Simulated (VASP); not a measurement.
# BaF2 (R-3m) in VASP: G0W0 quasiparticle levels with PBE

Aim: the G0W0 quasiparticle levels of BaF2 with PBE.

All numbers are computed with VASP 6.6.1; they aren't measurements. Logs are shortened: lines on timing, memory, paths and dates and some standing lists are left out, and cuts for length are marked.

### Step 1. The cell of the first run

Symmetry: R-3m, No. 166, trigonal system. Conventional cell: a = 4.555 Å, b = 4.555 Å, c = 10.357 Å, α = 90.00°, β = 90.00°, γ = 120.00°. Ba (site symmetry -3m) has 8 F at 2.64 to 2.75 Å within 3.5 Å. F (site symmetry 3m) has 4 Ba at 2.64 to 2.75 Å and 6 F at 3.09 to 3.21 Å within 3.5 Å.

### Step 2. G0W0 quasiparticle levels, PBE

POSCAR

```
BaF2
1.0
   -0.1542567023      3.0667936203      3.0667936203
    3.0667936203     -0.1542567023      3.0667936203
    3.0667936203      3.0667936203     -0.1542567023
Ba F
1 2
Direct
    0.0000000000      0.0000000000      0.0000000000
    0.2553485122      0.2553485122      0.2553485122
    0.7446514878      0.7446514878      0.7446514878
```

INCAR.step1

```
ALGO = Normal ; EDIFF = 1E-8
ENCUT = 500 ; GGA = PE
ISMEAR = 0 ; LASPH = T
LCHARG = F ; LREAL = F
LWAVE = T ; NELM = 100
PREC = Accurate ; SIGMA = 0.01
```

INCAR.step2

```
ALGO = Exact ; EDIFF = 1E-8
ENCUT = 500 ; GGA = PE
ISMEAR = 0 ; ISTART = 1
LASPH = T ; LCHARG = F
LOPTICS = T ; LREAL = F
LWAVE = T ; NBANDS = 270
NELM = 1 ; PREC = Accurate
SIGMA = 0.01
```

INCAR.step3

```
ALGO = EVGW0 ; EDIFF = 1E-8
ENCUT = 500 ; ENCUTGW = 150.0
GGA = PE ; ISMEAR = 0
ISTART = 1 ; LASPH = T
LCHARG = F ; LREAL = F
LWAVE = F ; NBANDS = 270
NBANDSGW = 20 ; NELMGW = 1
NOMEGA = 48 ; PREC = Accurate
PRECFOCK = Fast ; SIGMA = 0.01
```

KPOINTS

```
k-points
0
Gamma
  4 4 4
```

Potentials or basis: VASP PAW PBE potentials, release 64 (Ba_sv_GW, F_GW).

The run is started by

```bash
$ cat potpaw_PBE.64/Ba_sv_GW/POTCAR potpaw_PBE.64/F_GW/POTCAR > POTCAR
$ cp INCAR.step1 INCAR
$ mpirun -np 1 vasp_std > vasp.out
$ cp INCAR.step2 INCAR
$ mpirun -np 1 vasp_std > vasp.out
$ cp INCAR.step3 INCAR
$ mpirun -np 1 vasp_std > vasp.out
```

OUTCAR:

```text
EDIFF = 1E-8
   ENCUT = 500
   ENCUTGW = 150.0
   GGA = PE
   ISMEAR = 0
   ISTART = 1
   LASPH = T
   LREAL = F
   NELMGW = 1
   PREC = Accurate
   PRECFOCK = Fast

 ion  position               nearest neighbor table
   1  0.000  0.000  0.000-
   2  0.255  0.255  0.255-
   3  0.745  0.745  0.745-

  LATTYP: Found a trigonal (rhomboedric) cell.
 ALAT       =     4.3398434706
 COS(alpha) =     0.4491328327

  Lattice vectors:

 A1 = (  -0.1542567023,   3.0667936203,   3.0667936203)
 A2 = (   3.0667936203,  -0.1542567023,   3.0667936203)
 A3 = (   3.0667936203,   3.0667936203,  -0.1542567023)

Analysis of symmetry for initial positions (statically):
=====================================================================
 Subroutine PRICEL returns:
 Original cell was already a primitive cell.

 Routine SETGRP: Setting up the symmetry group for a
 trigonal (rhombohedral) supercell.

 Subroutine GETGRP returns: Found 12 space group operations
 (whereof 12 operations were pure point group operations)
 out of a pool of 12 trial point group operations.

The static configuration has the point symmetry D_3d.

Analysis of symmetry for dynamics (positions and initial velocities):
=====================================================================
 Subroutine PRICEL returns:
 Original cell was already a primitive cell.

 Routine SETGRP: Setting up the symmetry group for a
 trigonal (rhombohedral) supercell.

 Subroutine GETGRP returns: Found 12 space group operations
 (whereof 12 operations were pure point group operations)
 out of a pool of 12 trial point group operations.

The dynamic configuration has the point symmetry D_3d.

 Subroutine INISYM returns: Found 12 space group operations
 (whereof 12 operations are pure point group operations),
 and found     1 'primitive' translations

----------------------------------------------------------------------------------------

                                     Primitive cell

  volume of cell :      62.0365

  direct lattice vectors                    reciprocal lattice vectors
    -0.154256702  3.066793620  3.066793620    -0.151224225  0.159233514  0.159233514
     3.066793620 -0.154256702  3.066793620     0.159233514 -0.151224225  0.159233514
     3.066793620  3.066793620 -0.154256702     0.159233514  0.159233514 -0.151224225

  length of vectors
     4.339843471  4.339843471  4.339843471     0.271255212  0.271255212  0.271255212

  position of ions in fractional coordinates (direct lattice)
     0.000000000  0.000000000  0.000000000
     0.255348512  0.255348512  0.255348512
     0.744651488  0.744651488  0.744651488

  ion indices of the primitive-cell ions
   primitive index   ion index
                 1           1
                 2           2
                 3           3

----------------------------------------------------------------------------------------

 KPOINTS: k-points

Automatic generation of k-mesh.
 Grid dimensions read from file:
 generate k-points for:    4    4    4

 Generating k-lattice:

  Cartesian coordinates                     Fractional coordinates (reciprocal lattice)
    -0.037806056  0.039808379  0.039808379     0.250000000 -0.000000000 -0.000000000
     0.039808379 -0.037806056  0.039808379    -0.000000000  0.250000000 -0.000000000
     0.039808379  0.039808379 -0.037806056    -0.000000000 -0.000000000  0.250000000

  Length of vectors
     0.067813803  0.067813803  0.067813803

  Shift w.r.t. Gamma in fractional coordinates (k-lattice)
     0.000000000  0.000000000  0.000000000

 Subroutine IBZKPT returns following result:
 ===========================================

 Found     13 irreducible k-points:

 Following reciprocal coordinates:
            Coordinates               Weight
  0.000000  0.000000  0.000000      1.000000
  0.250000  0.000000  0.000000      6.000000
  0.500000  0.000000  0.000000      3.000000
  0.250000  0.250000 -0.000000      6.000000
  0.500000  0.250000 -0.000000     12.000000
 -0.250000  0.250000  0.000000      6.000000
  0.500000  0.500000 -0.000000      3.000000
  0.250000  0.250000  0.250000      2.000000
  0.500000  0.250000  0.250000      6.000000
 -0.250000  0.250000  0.250000      6.000000
  0.500000  0.500000  0.250000      6.000000
 -0.250000  0.500000  0.250000      6.000000
  0.500000  0.500000  0.500000      1.000000
   k-points           NKPTS =     13   k-points in BZ     NKDIM =     64   number of bands    NBANDS=    270
   number of dos      NEDOS =    301   number of ions     NIONS =      3
   total plane-waves  NPLWV =  32768
   dimension x,y,z NGX =    32 NGY =   32 NGZ =   32
   dimension x,y,z NGXF=    64 NGYF=   64 NGZF=   64
   ions per type =               1   2
   NGX,Y,Z   is equivalent  to a cutoff of  12.26, 12.26, 12.26 a.u.
   NGXF,Y,Z  is equivalent  to a cutoff of  24.52, 24.52, 24.52 a.u.
 SYSTEM =  unknown system
   PREC   = accura    normal or accurate (medium, high low for compatibility)
   ISTART =      1    job   : 0-new  1-cont  2-samecut
   ICHARG =      0    charge: 1-file 2-atom 10-const
   ISPIN  =      1    spin polarized calculation?
   LNONCOLLINEAR =      F non collinear calculations
   LSORBIT =      F    spin-orbit coupling
   LASPH  =      T    aspherical Exc in radial PAW
   ENCUT  =  500.0 eV  36.75 Ry    6.06 a.u.   7.91  7.91  7.91*2*pi/ulx,y,z
   NELM   =     60;   NELMIN=  2; NELMDL=  0     # of ELM steps
   EDIFF  = 0.1E-07   stopping-criterion for ELM
   LREAL  =      F    real-space projection
   EDIFFG = 0.1E-06   stopping-criterion for IOM
   NSW    =      0    number of steps for IOM
   IBRION =     -1    ionic relax: 0-MD 1-quasi-New 2-CG
   NFREE  =      0    steps in history (QN), initial steepest desc. (CG)
   ISIF   =      0    stress and relaxation
   ISYM   =      3    0-nonsym 1-usesym 2-fastsym
   POTIM  = 0.5000    time-step for ionic-motion
   TEBEG  =    0.0;   TEEND  =   0.0 temperature during run
   PSTRESS=    0.0 pullay stress
   NELECT =      24.0000    total number of electrons
   NUPDOWN=      -1.0000    fix difference up-down
   EMIN   =  10.00;   EMAX   =-10.00  energy-range for DOS
   EFERMI =   0.00;   METHOD = LEGACY
   ISMEAR =     0;   SIGMA  =   0.01  broadening in eV -4-tet -1-fermi 0-gaus
   EFERMI_NEDOS =   21; number of points for ismear=-14 and -15
   IALGO  =     38    algorithm
   IMIX   =      4    mixing-type and parameters
     AMIX     =   0.40;   BMIX     =  1.00
     AMIX_MAG =   1.60;   BMIX_MAG =  1.00
  volume/ion in A,a.u.               =      20.68       139.55
  Fermi-wavevector in a.u.,A,eV,Ry     =   1.192878  2.254213 19.360520  1.422958
  Thomas-Fermi vector in A             =   2.328906
   LORBIT       =      0    0 simple, 1 ext, 2 COOP (PROOUT), +10 PAW based schemes
   GGA     = PE    functional components
   LHFCALC =     T    Hartree Fock is set to
   PRECFOCK=fast      Normal, Fast or Accurate (Low or Medium for compatibility)
   ENCUT4O =  -1.0   cutoff for four orbital integrals eV
   NKREDX  =     1    reduce k-point grid by
   NKREDY  =     1    reduce k-point grid by
   NKREDZ  =     1    reduce k-point grid by
   AEXX    =    1.0000 exact exchange contribution
   HFSCREEN=    0.0000 screening length (either q_TF or 0.3 A-1)
   HFSCREENC=   0.0000 screening length for correlation (either q_TF or 0.3 A-1)
   ENCUTFOCK=  -1.0 apply spherical cutoff to Coloumb kernel
   IVDW    =     0    specifies the selected vdW correction
   LEPSILON=     F    determine dielectric tensor
   LRPA    =     F    only Hartree local field effects (RPA)
   LRPAFORCE           =     F    calculate RPA forces
   ENCUTGW             = 150.0    cutoff for response function in eV
   ENCUTGWSOFT         = 120.0    soft cutoff for Coulomb kernel in GW response function in eV
   ENCUTLF             =  -1.0    cutoff for local field effects
   NELMGW              =     1    number of iterations in solving QP/BSE equation
   NELMHF              =     1    number of iterations in the inner HF iteration
   NKREDLFX            =     1    NKREDLFY  =   1   NKREDLFZ  =   1
 non-spin polarized calculation
 Gauss-broadening in eV      SIGMA  =   0.01
  energy-cutoff  :      500.00
  volume of cell :       62.04
 maximum number of plane-waves:      1596
  NGX = 18; NGY = 18; NGZ = 18
   NGX = 15   NGY = 15   NGZ = 15
 maximum number of plane-waves:       271
 NGX is ok and might be reduce to    18

 QP shifts <psi_nk| G(iteration)W_0 |psi_nk>: iteration 1
 for sc-GW calculations column KS-energies equals QP-energies in previous step
 and V_xc(KS)=  KS-energies - (<T + V_ion + V_H > + <T+V_H+V_ion>^1  + <V_x>^1)

 k-point   1 :       0.0000    0.0000    0.0000
  band No.  KS-energies  QP-energies   sigma(KS)   V_xc(KS)     V^pw_x(r,r')   Z            occupation Imag(sigma)

      1     -23.4082     -25.1005     -17.8838     -15.3707     -25.0086       0.6734       2.0000       1.0186
      2     -19.1587     -22.4152     -27.9412     -23.2016     -37.2471       0.6871       2.0000       0.6624
      3     -19.1416     -22.3265     -27.2866     -22.7045     -36.3523       0.6951       2.0000       0.6876
      4      -8.2958     -10.8786     -17.1031     -14.0032     -19.1865       0.8332       2.0000       0.1086
      5      -8.2958     -10.8786     -17.1031     -14.0032     -19.1865       0.8332       2.0000       0.1086
      6      -8.2738     -10.8334     -17.2046     -14.1196     -19.3451       0.8297       2.0000       0.1182
[... 12 lines left out ...]
     19      11.9298      16.2091      -7.5260     -12.6408      -2.6384       0.8367       0.0000      -0.1002
     20      11.9298      16.2091      -7.5260     -12.6408      -2.6384       0.8367       0.0000      -0.1002

 k-point   2 :       0.2500    0.0000    0.0000
  band No.  KS-energies  QP-energies   sigma(KS)   V_xc(KS)     V^pw_x(r,r')   Z            occupation Imag(sigma)

      1     -23.3312     -25.0058     -17.7982     -15.3242     -24.8343       0.6769       2.0000       1.0077
      2     -19.2587     -22.4773     -27.4860     -22.8174     -36.7038       0.6894       2.0000       0.6850
      3     -19.1798     -22.4183     -27.6961     -23.0036     -36.9299       0.6901       2.0000       0.6750
      4      -8.3651     -10.9542     -17.1300     -14.0165     -19.2899       0.8316       2.0000       0.1176
      5      -8.3479     -10.9268     -17.1522     -14.0466     -19.3213       0.8304       2.0000       0.1222
      6      -8.3479     -10.9268     -17.1522     -14.0466     -19.3213       0.8304       2.0000       0.1222
[... 12 lines left out ...]
     19      11.5164      14.9405      -7.2202     -11.2711      -2.6813       0.8453       0.0000      -0.0930
     20      12.3395      17.4630      -7.6468     -13.7924      -2.3561       0.8337       0.0000      -0.1055
[... 222 lines left out ...]
      3     -19.3460     -22.5671     -27.5750     -22.8553     -36.8872       0.6825       2.0000       0.6877
      4      -8.6406     -11.2520     -17.0350     -13.8679     -19.4167       0.8245       2.0000       0.1653
      5      -8.4341     -11.0125     -17.2347     -14.1147     -19.4964       0.8264       2.0000       0.1331
      6      -8.3693     -10.9563     -17.1928     -14.0782     -19.3809       0.8306       2.0000       0.1208
[... 12 lines left out ...]
     19      12.0647      16.8324      -7.7846     -13.4854      -2.6803       0.8363       0.0000      -0.1020
     20      12.4258      17.4940      -7.7727     -13.8693      -2.4806       0.8313       0.0000      -0.1072

 k-point  13 :       0.5000    0.5000    0.5000
  band No.  KS-energies  QP-energies   sigma(KS)   V_xc(KS)     V^pw_x(r,r')   Z            occupation Imag(sigma)

      1     -23.2030     -24.8551     -17.6511     -15.2414     -24.5370       0.6856       2.0000       0.9911
      2     -19.3465     -22.5535     -27.5412     -22.8323     -36.8509       0.6811       2.0000       0.6877
      3     -19.2876     -22.5263     -27.6485     -22.9315     -36.9255       0.6866       2.0000       0.6843
      4      -8.5366     -11.1212     -17.2413     -14.1061     -19.5966       0.8244       2.0000       0.1482
      5      -8.4738     -11.0712     -17.0748     -13.9400     -19.2982       0.8285       2.0000       0.1328
      6      -8.4738     -11.0712     -17.0748     -13.9400     -19.2982       0.8285       2.0000       0.1328
[... 12 lines left out ...]
     19      11.9853      16.8349      -7.8997     -13.7092      -2.7502       0.8348       0.0000      -0.1022
     20      11.9853      16.8349      -7.8997     -13.7092      -2.7502       0.8348       0.0000      -0.1022
```

Wall time 13 min (1 thread of Intel Xeon Platinum 8488C (Sapphire Rapids), shared host); peak memory 0.9 GiB.

Results:

- Quasiparticle gap: 9.34 eV
- Least direct quasiparticle gap: 9.44 eV
- Band gap of the starting levels on the mesh: 6.63 eV
- Least direct gap of the starting levels on the mesh: 6.71 eV

Caveat: the k points lie up to 0.43 Å⁻¹ apart; bands, screening cutoff and mesh are small and nothing is extrapolated, so the quasiparticle values aren't converged; spin-orbit coupling is left out, which moves the levels of the heavy elements.
